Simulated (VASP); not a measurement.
# ZrO2 (v.b) (Fm-3m) in VASP: single point with PBE

Aim: the single point of ZrO2 (v.b) with PBE.

Everything below comes from runs of VASP 6.6.1. Logs are shortened: lines on timing, memory, paths and dates and some standing lists are left out, and cuts for length are marked.

### 1 The cell of the first run

Symmetry: Fm-3m, No. 225, cubic system. Conventional cell: a = 5.116 Å, b = 5.116 Å, c = 5.116 Å, α = 90.00°, β = 90.00°, γ = 90.00°. Within 2.9 Å of Zr (site symmetry m-3m) lie 8 O at 2.22 Å. Within 2.9 Å of O (site symmetry -43m) lie 4 Zr at 2.22 Å and 6 O at 2.56 Å.

### 2 Single point, PBE

Input file INCAR:

```
SYSTEM = ZrO2
PREC = Accurate
ENCUT = 600
EDIFF = 1E-6
ISMEAR = 0
SIGMA = 0.02
LREAL = .False.
LASPH = .True.
NELM = 120
ALGO = Normal
ISIF = 2
LWAVE = .False.
LCHARG = .True.
GGA = PE
LELF = .True.
LVHAR = .True.
NBANDS = 19
GGA_COMPAT = .False.
```

Input file KPOINTS:

```
Automatic mesh
0
Gamma
  8 8 8
  0 0 0
```

Input file POSCAR:

```
ZrO2
1.0
    0.0000000000      2.5579375858      2.5579375858
    2.5579375858      0.0000000000      2.5579375858
    2.5579375858      2.5579375858      0.0000000000
Zr O
1 2
Direct
    0.0000000000      0.0000000000      0.0000000000
    0.2500000000      0.2500000000      0.2500000000
    0.7500000000      0.7500000000      0.7500000000
```

Potentials or basis: VASP PAW PBE potentials, release 64 (Zr_sv, O).

Run with:

```console
$ cat potpaw_PBE.64/Zr_sv/POTCAR potpaw_PBE.64/O/POTCAR > POTCAR
$ mpirun -np 1 vasp_std > vasp.out
```

OUTCAR:

```text
SYSTEM = ZrO2
   PREC = Accurate
   ENCUT = 600
   EDIFF = 1E-6
   ISMEAR = 0
   LREAL = .False.
   LASPH = .True.
   NELM = 120
   ISIF = 2
   GGA = PE

 ion  position               nearest neighbor table
   1  0.000  0.000  0.000-   3 2.22   3 2.22   3 2.22   2 2.22   3 2.22   2 2.22   2 2.22   2 2.22

   2  0.250  0.250  0.250-   1 2.22   1 2.22   1 2.22   1 2.22
   3  0.750  0.750  0.750-   1 2.22   1 2.22   1 2.22   1 2.22

  LATTYP: Found a face centered cubic cell.
 ALAT       =     5.1158751716

  Lattice vectors:

 A1 = (   0.0000000000,   2.5579375858,   2.5579375858)
 A2 = (   2.5579375858,   0.0000000000,   2.5579375858)
 A3 = (   2.5579375858,   2.5579375858,   0.0000000000)

Analysis of symmetry for initial positions (statically):
=====================================================================
 Subroutine PRICEL returns:
 Original cell was already a primitive cell.

 Routine SETGRP: Setting up the symmetry group for a
 face centered cubic supercell.

 Subroutine GETGRP returns: Found 48 space group operations
 (whereof 48 operations were pure point group operations)
 out of a pool of 48 trial point group operations.

The static configuration has the point symmetry O_h .

Analysis of symmetry for dynamics (positions and initial velocities):
=====================================================================
 Subroutine PRICEL returns:
 Original cell was already a primitive cell.

 Routine SETGRP: Setting up the symmetry group for a
 face centered cubic supercell.

 Subroutine GETGRP returns: Found 48 space group operations
 (whereof 48 operations were pure point group operations)
 out of a pool of 48 trial point group operations.

The dynamic configuration has the point symmetry O_h .

 Subroutine INISYM returns: Found 48 space group operations
 (whereof 48 operations are pure point group operations),
 and found     1 'primitive' translations

----------------------------------------------------------------------------------------

                                     Primitive cell

  volume of cell :      33.4734

  direct lattice vectors                    reciprocal lattice vectors
     0.000000000  2.557937586  2.557937586    -0.195469977  0.195469977  0.195469977
[... 79 lines left out ...]
   PREC   = accura    normal or accurate (medium, high low for compatibility)
   ISTART =      0    job   : 0-new  1-cont  2-samecut
   ICHARG =      2    charge: 1-file 2-atom 10-const
   ISPIN  =      1    spin polarized calculation?
   LNONCOLLINEAR =      F non collinear calculations
   LSORBIT =      F    spin-orbit coupling
   LASPH  =      T    aspherical Exc in radial PAW
   ENCUT  =  600.0 eV  44.10 Ry    6.64 a.u.   7.22  7.22  7.22*2*pi/ulx,y,z
   NELM   =    120;   NELMIN=  2; NELMDL= -5     # of ELM steps
   EDIFF  = 0.1E-05   stopping-criterion for ELM
   LREAL  =      F    real-space projection
   EDIFFG = 0.1E-04   stopping-criterion for IOM
   NSW    =      0    number of steps for IOM
   IBRION =     -1    ionic relax: 0-MD 1-quasi-New 2-CG
   NFREE  =      0    steps in history (QN), initial steepest desc. (CG)
   ISIF   =      2    stress and relaxation
   ISYM   =      2    0-nonsym 1-usesym 2-fastsym
   POTIM  = 0.5000    time-step for ionic-motion
   TEBEG  =    0.0;   TEEND  =   0.0 temperature during run
   PSTRESS=    0.0 pullay stress
   NELECT =      24.0000    total number of electrons
   NUPDOWN=      -1.0000    fix difference up-down
   EMIN   =  10.00;   EMAX   =-10.00  energy-range for DOS
   EFERMI =   0.00;   METHOD = LEGACY
   ISMEAR =     0;   SIGMA  =   0.02  broadening in eV -4-tet -1-fermi 0-gaus
   EFERMI_NEDOS =   21; number of points for ismear=-14 and -15
   IALGO  =     38    algorithm
   IMIX   =      4    mixing-type and parameters
     AMIX     =   0.40;   BMIX     =  1.00
     AMIX_MAG =   1.60;   BMIX_MAG =  1.00
  volume/ion in A,a.u.               =      11.16        75.30
  Fermi-wavevector in a.u.,A,eV,Ry     =   1.465251  2.768923 29.211163  2.146960
  Thomas-Fermi vector in A             =   2.581130
   LORBIT       =      0    0 simple, 1 ext, 2 COOP (PROOUT), +10 PAW based schemes
   GGA     = PE    functional components
   LHFCALC =     F    Hartree Fock is set to
   AEXX    =    0.0000 exact exchange contribution
   IVDW    =     0    specifies the selected vdW correction
   LEPSILON=     F    determine dielectric tensor
   LRPA    =     F    only Hartree local field effects (RPA)
 non-spin polarized calculation
 Gauss-broadening in eV      SIGMA  =   0.02
  energy-cutoff  :      600.00
  volume of cell :       33.47
 maximum number of plane-waves:      1139
 NGX is ok and might be reduce to    30
   NGX = 15   NGY = 15   NGZ = 15

 number of electron      23.9999994 magnetization

 Free energy of the ion-electron system (eV)
  ---------------------------------------------------
  ext. energy  EPLUGINS =         0.00000000
  ---------------------------------------------------
  free energy    TOTEN  =       -28.57332247 eV

  energy without entropy =      -28.57332247  energy(sigma->0) =      -28.57332247

 E-fermi :   7.1432     XC(G=0): -11.7009

 val. band max:        7.0504800384   @ k =   0.5000   0.5000   0.0000
 cond. band min:      10.3623171132   @ k =   0.0000   0.0000   0.0000
 fundamental gap:      3.3118370749
 Fermi energy:         7.1432077139

 k-point     1 :       0.0000    0.0000    0.0000
  band No.  band energies     occupation
      1     -41.1094      2.00000
      2     -18.9277      2.00000
      3     -18.9277      2.00000
      4     -18.9277      2.00000
      5     -11.0726      2.00000
      6      -8.5716      2.00000
[... 505 lines left out ...]
      6      -9.1686      2.00000
[... 11 lines left out ...]
     18      17.6358      0.00000
     19      21.3972      0.00000

 [... further k-points ...]
[... 5 lines left out ...]
  --------------------------------------------------------------------------------------
  -------------------------------------------------------------------------------------
  Total        0.0143573      0.0143573      0.0143573     -0.0000000     -0.0000000     -0.0000000
  in kB        0.6871982      0.6871982      0.6871982     -0.0000000     -0.0000000     -0.0000000
  external PRESSURE =       0.6871982 kB  Pullay stress =       0.0000000 kB

 VOLUME and BASIS-vectors are now :
 -----------------------------------------------------------------------------
  energy-cutoff  :      600.00
  volume of cell :       33.47
      direct lattice vectors                 reciprocal lattice vectors
     0.000000000  2.557937586  2.557937586    -0.195469977  0.195469977  0.195469977
     2.557937586  0.000000000  2.557937586     0.195469977 -0.195469977  0.195469977
     2.557937586  2.557937586  0.000000000     0.195469977  0.195469977 -0.195469977

 POSITION                                       TOTAL-FORCE (eV/Angst)
 -----------------------------------------------------------------------------------
      0.00000      0.00000      0.00000         0.000000      0.000000      0.000000
      1.27897      1.27897      1.27897        -0.000000     -0.000000     -0.000000
      3.83691      3.83691      3.83691         0.000000      0.000000      0.000000
 -----------------------------------------------------------------------------------
    total drift:                                0.000000     -0.000000      0.000000

  FREE ENERGIE OF THE ION-ELECTRON SYSTEM (eV)
  ---------------------------------------------------
  free  energy   TOTEN  =       -28.5733224693 eV

  energy  without entropy=      -28.5733224693  energy(sigma->0) =      -28.57332247
```

OSZICAR:

```text
N       E                     dE             d eps       ncg     rms          rms(c)
DAV:   1     0.194537127780E+03    0.19454E+03   -0.15412E+04  1102   0.145E+03
DAV:   2    -0.251070692524E+02   -0.21964E+03   -0.21242E+03  1374   0.362E+02
DAV:   3    -0.347658651248E+02   -0.96588E+01   -0.96005E+01  1630   0.712E+01
DAV:   4    -0.349487110477E+02   -0.18285E+00   -0.18252E+00  1471   0.791E+00
DAV:   5    -0.349513287413E+02   -0.26177E-02   -0.26175E-02  1366   0.887E-01    0.235E+01
DAV:   6    -0.286795794498E+02    0.62717E+01   -0.23448E+01  1172   0.395E+01    0.810E+00
DAV:   7    -0.286073398493E+02    0.72240E-01   -0.10276E+00  1324   0.784E+00    0.654E+00
DAV:   8    -0.285909260724E+02    0.16414E-01   -0.36928E-01  1207   0.566E+00    0.275E+00
DAV:   9    -0.285720825927E+02    0.18843E-01   -0.54176E-02  1214   0.210E+00    0.345E-01
DAV:  10    -0.285734774478E+02   -0.13949E-02   -0.60075E-03  1272   0.725E-01    0.322E-01
DAV:  11    -0.285732909731E+02    0.18647E-03   -0.81733E-04  1213   0.287E-01    0.342E-02
DAV:  12    -0.285733309931E+02   -0.40020E-04   -0.91134E-05  1202   0.721E-02    0.505E-02
DAV:  13    -0.285733217025E+02    0.92905E-05   -0.30334E-05  1344   0.424E-02    0.581E-03
DAV:  14    -0.285733230055E+02   -0.13030E-05   -0.39622E-06  1232   0.197E-02    0.131E-02
DAV:  15    -0.285733224693E+02    0.53625E-06   -0.11793E-06   957   0.103E-02
   1 F= -.28573322E+02 E0= -.28573322E+02  d E =-.305273E-13
```

stdout:

```text
POSCAR found type information on POSCAR ZrO
 POSCAR found :  2 types and       3 ions
 scaLAPACK will be used
 LDA part: xc-table for (Slater+PW92), standard interpolation
 POSCAR, INCAR and KPOINTS ok, starting setup
 FFT: planning ... GRIDC
 FFT: planning ... GRID_SOFT
 FFT: planning ... GRID
 WAVECAR not read
 entering main loop
```

It used 68 s of CPU time on 1 thread of Intel Xeon 8259CL, with other jobs on the host.

Results:

| Property | Result |
| --- | --- |
| Free energy | -28.5733 eV |
| Pressure | 0.1 GPa |
| Band gap on the k mesh | 3.31 eV, indirect (least direct gap 3.74 eV) |
